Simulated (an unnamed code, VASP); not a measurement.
Two plane-wave programs on TiAl3

Contents of INCAR:

```
ALGO = Fast ; EDIFF = 1E-6
ENCUT = 520 ; GGA = PS
ISIF = 2 ; ISMEAR = 0
LASPH = True ; LCHARG = True
LELF = True ; LREAL = False
LVHAR = True ; LWAVE = False
NBANDS = 18 ; NELM = 80
PREC = Accurate ; SIGMA = 0.15
```

KPOINTS

```
k-points
0
Gamma
  18 18 18
```

File POSCAR:

```
TiAl3
1.0
   -1.9077740733      1.9840850362      4.2769968076
    1.9077740733     -1.9840850362      4.2769968076
    1.9077740733      1.9840850362     -4.2769968076
Ti Al
1 3
Direct
    0.0000000000      0.0000000000      0.0000000000
    0.5000000000      0.5000000000      0.0000000000
    0.7500000000      0.2500000000      0.5000000000
    0.2500000000      0.7500000000      0.5000000000
```

Input for the unnamed code:

```yaml
crystal:
  lattice:
    - [-1.9077740733, 1.9840850362, 4.2769968076]
    - [1.9077740733, -1.9840850362, 4.2769968076]
    - [1.9077740733, 1.9840850362, -4.2769968076]
  atoms:
    - { symbol: Ti, position: [0.0, 0.0, 0.0] }
    - { symbol: Al, position: [0.5, 0.5, 0.0] }
    - { symbol: Al, position: [0.75, 0.25, 0.5] }
    - { symbol: Al, position: [0.25, 0.75, 0.5] }
basis:
  ecutwfc: 420
kpoints:
  mp_grid: { grid: [18, 18, 18] }
hamiltonian:
  xc: pbesol
scf:
  occupations: { method: gaussian, width: 0.15 }
output:
  forces: true
  stress: true
  eigenvalues: true
  write_density: true
  write_potential: true
  elf: true
  volumetric_format: npy
```

Change from the starting cell: strain +0.0400 x Voigt [0, 1, 0, 0, 0, 0], atoms carried along.

Alike in both runs: task single point; functional PBEsol; k mesh 18 × 18 × 18; occupations gaussian, width 0.15 eV; no spin polarisation.

```csv
,VASP,unnamed code
version,VASP 6.6.1,unnamed code
potentials or method,"VASP PAW PBE potentials, release 64 (Ti_sv, Al)","scalar-relativistic, plane waves, PAW"
plane-wave cutoff (eV),520,420
valence electrons in the cell,21,21
```

|  | VASP | unnamed code | unnamed code less VASP |
| --- | --- | --- | --- |
| gap on the k mesh at the Fermi level (eV) | none | none | - |
| pressure (GPa) | -4.0 | -4.0 | -0.04 |
| traceless stress, the component that is largest in VASP (GPa) | -3.40 | -3.40 | -0.002 |
| rms of the force components (eV/Å) | 0.011 | 0.011 | -0.0001 |

VASP's potentials were made for PBE, not for PBEsol. Atom by atom the forces differ by 0.000 eV/Å (rms over components). A gap of «none» marks a metal or a gap that the smearing closes.

Time and hardware:

- unnamed code: 27 s of wall time on 1 thread of an Intel Xeon 6975P-C (Granite Rapids), started by `dft run input.yaml --threads 1 --pin off --max-ram 2560MiB --backend cpu --events-out ev --progress --plain --runs-dir out`.

Each time is that of a single run on a shared host, so it is rough. A time includes anything else that the run computed. The unnamed code was a development build.
